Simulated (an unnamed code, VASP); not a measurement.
Cu in VASP and in the unnamed code

```xyz
2
Lattice="2.5305 0.0000 0.0000 -1.2653 2.1915 0.0000 0.0000 0.0000 4.1299" Properties=species:S:1:pos:R:3 pbc="T T T"
Cu    0.0000    1.4610    1.0325
Cu    1.2653    0.7305    3.0974
```

Alike in both runs: functional r2SCAN; k mesh 18 × 18 × 10; occupations gaussian, width 0.1 eV; no spin polarisation.

The unnamed code relaxed the structure, and its values are those at the end. VASP's run is a single point on that final structure, the one shown.

|  | VASP | unnamed code |
| --- | --- | --- |
| version | VASP 6.6.1 | unnamed code |
| potentials or method | VASP PAW PBE potentials, release 64 (Cu) | scalar-relativistic, plane waves, PAW |
| plane-wave cutoff (eV) | 520 | 500 |
| valence electrons in the cell | 22 | 38 |

|  | VASP | unnamed code | unnamed code less VASP |
| --- | --- | --- | --- |
| gap on the k mesh at the Fermi level (eV) | none | none | - |
| pressure (GPa) | 0.8 | 0.0 | -0.79 |

VASP's potentials were made for PBE, not for r2SCAN. A gap of «none» marks a metal or a gap that the smearing closes. The functional is the same, so the differences come from potentials, cutoffs and numerics. VASP's potentials hold 22 valence electrons a cell and the unnamed code's 38, so a difference there can come from the potentials and not from the codes.

How long it took:

|  | VASP | unnamed code |
| --- | --- | --- |
| wall time | not given | 46 s |
| run on | 1 core | 1 thread |
| processor | Intel Xeon 6975P-C (Granite Rapids) | AMD EPYC 7R43 (Zen 3) |
| launch command | `mpirun -np 1 vasp_std > vasp.out` | `dft run input.yaml --threads 1 --pin off --max-ram 2560MiB --backend cpu --events-out ev --progress --plain --runs-dir out` |

Each run was timed once on a host shared with other jobs, which can slow it. The unnamed code's time covers its whole relaxation, of 4 steps. The unnamed code was a development build. These times show the scale of the cost.
